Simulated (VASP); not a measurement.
Write the native input for VASP 6.6.1 that does the following.

| Quantity | Value |
| --- | --- |
| Task | relaxation of cell and atoms |
| Functional | PBE |
| Potentials or basis | VASP PAW PBE potentials, release 64 (B, Cl) |
| Cutoff | 600 eV |
| k mesh | 12 × 12 × 8 |
| Occupations | gaussian, width 0.1 eV |
| Spin | no spin polarisation |
| Dipole correction | no |
| Further INCAR settings | ALGO = Normal; EDIFF = 1e-06; IBRION = 2; EDIFFG = -0.01; NSW = 100; ISIF = 3 |

The structure of B4Cl lies in POSCAR:

```
B4Cl
1.0
    2.9499310657      0.0000000000      0.0000000000
    0.0000000000      2.9499310657      0.0000000000
    0.0000000000      0.0000000000      5.7856345230
B Cl
4 1
Direct
    0.5000000000      0.0000000000      0.6659109781
    0.0000000000      0.5000000000      0.3340890219
    0.0000000000      0.0000000000      0.5000000000
    0.5000000000      0.5000000000      0.5000000000
    0.0000000000      0.0000000000      0.0000000000
```

The input as run:

INCAR

```
SYSTEM = B4Cl
PREC = Accurate
ENCUT = 600
EDIFF = 1E-6
ISMEAR = 0
SIGMA = 0.1
LREAL = .False.
LASPH = .True.
NELM = 100
ALGO = Normal
ISIF = 3
LWAVE = .False.
LCHARG = .False.
GGA = PE
IBRION = 2
NSW = 100
EDIFFG = -0.01
```

KPOINTS

```
regular mesh
0
Gamma
  12 12 8
  0 0 0
```

Potentials or basis: VASP PAW PBE potentials, release 64 (B, Cl).

Command:

```sh
$ cat potpaw_PBE.64/B/POTCAR potpaw_PBE.64/Cl/POTCAR > POTCAR
$ mpirun -np 1 vasp_std > vasp.out
```

Results of the run:

```json
{"Relaxed volume": "10.03 Å³/atom", "Relaxed cell": "a = 2.948 Å, b = 2.948 Å, c = 5.772 Å, α = 90.00°, β = 90.00°, γ = 90.00°", "Space group after relaxing (to 0.1 Å)": "P-4m2 (No. 115)", "Energy gained by relaxing": "0.1 meV/atom", "Ionic steps": "4", "Pressure after relaxing": "-0.1 GPa", "Largest force after relaxing": "0.007 eV/Å", "Band gap on the k mesh": "zero (an odd number of electrons rules out a gap without spin polarisation)"}
```

Caveat: an odd number of electrons without spin polarisation forces a metal; a magnetic or distorted state may lie lower.

Run time: 59 s on 1 thread of Intel Xeon 8481C (shared host), peak memory 0.24 GiB.
